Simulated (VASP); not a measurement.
Runs of VASP 6.6.1 on TaN. The structure is that of space group Fm-3m (No. 225), or close to it. The cells are those of the table. 

```tsv
task	potentials or basis	spin	cell	cutoff (eV)	gap on the mesh (eV)	pressure (GPa)
electric field gradients	VASP PAW PBE potentials, release 64 (Ta_pv, N)	off	a = 3.051, b = 3.051, c = 3.082 Å, angles 59.7, 59.7, 60.7°, 2 atoms	520	none	24.2
single point	VASP PAW PBE potentials, release 64 (Ta_pv, N)	off	a = 3.097, b = 3.097, c = 3.082 Å, angles 60.2, 60.2, 59.7°, 2 atoms	600	none	(b)
electric field gradients	VASP PAW PBE potentials, release 64 (Ta_pv, N)	off	a = 3.097, b = 3.097, c = 3.082 Å, angles 60.2, 60.2, 59.7°, 2 atoms	520	none	(a)
single point	VASP PAW PBE potentials, release 64 (Ta_pv, N)	off	a = 3.051, b = 3.051, c = 3.082 Å, angles 59.7, 59.7, 60.7°, 2 atoms	600	none	24.1
electric field gradients	VASP PAW PBE potentials, release 64 (Ta_sv_GW, N)	non-collinear, zero start, SOC	a = 3.082 Å, angles 60.0°, 2 atoms	520	-	14.5
```

Alike in all rows: level PBE; k mesh 9 × 9 × 9; smearing fermi-dirac 0.02 eV.

Question: Estimate the missing entries.

Answer: (a) 11.6; (b) 11.5.

Caveats: spin-orbit coupling is left out, which moves the levels of the heavy elements (at least some runs); the stress differs along the axes, from 19 to 35 GPa (at least some runs); the stress differs along the axes, from 6 to 14 GPa (at least some runs); the cell stands under pressure (at least some runs).

A k mesh can miss the band edges, and rows without SOC leave out spin-orbit coupling on Ta.

A gap of «none» marks levels without a gap at the run's occupations.

The runs don't all hold the same shells in valence.

Cost: 5 timed runs behind this (inputs of 2 atoms) took 26 to 82 s of wall time each (median 66 s), on one MPI rank of Intel Xeon 6975P-C (Granite Rapids) or Intel Xeon 8259CL. Launch command of the longest: `mpirun -np 1 vasp_std > vasp.out`. The hosts were shared with other jobs.
